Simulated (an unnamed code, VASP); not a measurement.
Two plane-wave programs on SnGe2

```
Sn Ge
1.0
     4.23271    0.00000    0.00000
    -2.11636    3.66564    0.00000
     0.00000    0.00000    5.40924
Sn Ge
1 2
Cartesian
  0.0000 2.4438 0.7737
  2.1164 1.2219 2.2163
  2.1164 1.2219 4.7430
```

Alike in both runs: functional PBE; k mesh 5 × 5 × 4; occupations gaussian, width 0.2 eV; no spin polarisation.

The unnamed code relaxed the structure, and its values are those at the end. VASP's run is a single point on that final structure, the one shown.

|  | VASP | unnamed code |
| --- | --- | --- |
| version | VASP 6.6.1 | unnamed code |
| potentials or method | VASP PAW PBE potentials, release 64 (Sn_d, Ge_d) | scalar-relativistic, plane waves, PAW |
| plane-wave cutoff (eV) | 500 | 420 |
| valence electrons in the cell | 42 | 42 |

```tsv
	VASP	unnamed code	unnamed code less VASP
gap on the k mesh at the Fermi level (eV)	none	none	-
pressure (GPa)	0.2	0.2	+0.06
rms of the force components (eV/Å)	0.022	0.021	-0.0010
```

A gap of «none» marks a metal or a gap that the smearing closes. With one functional, cell and mesh, what is left measures potentials, basis and numerics.

Cost of the runs:

- unnamed code: 66 s of wall time on 1 thread of an Intel Xeon at 2.5 GHz (Skylake/Cascade Lake), started by `dft run input.yaml --threads 1 --pin off --max-ram 2560MiB --backend cpu --events-out ev --progress --plain --runs-dir out`.

Each run was timed once on a host shared with other jobs, which can slow it. The unnamed code's time covers its whole relaxation, of 7 steps. The unnamed code was a development build.
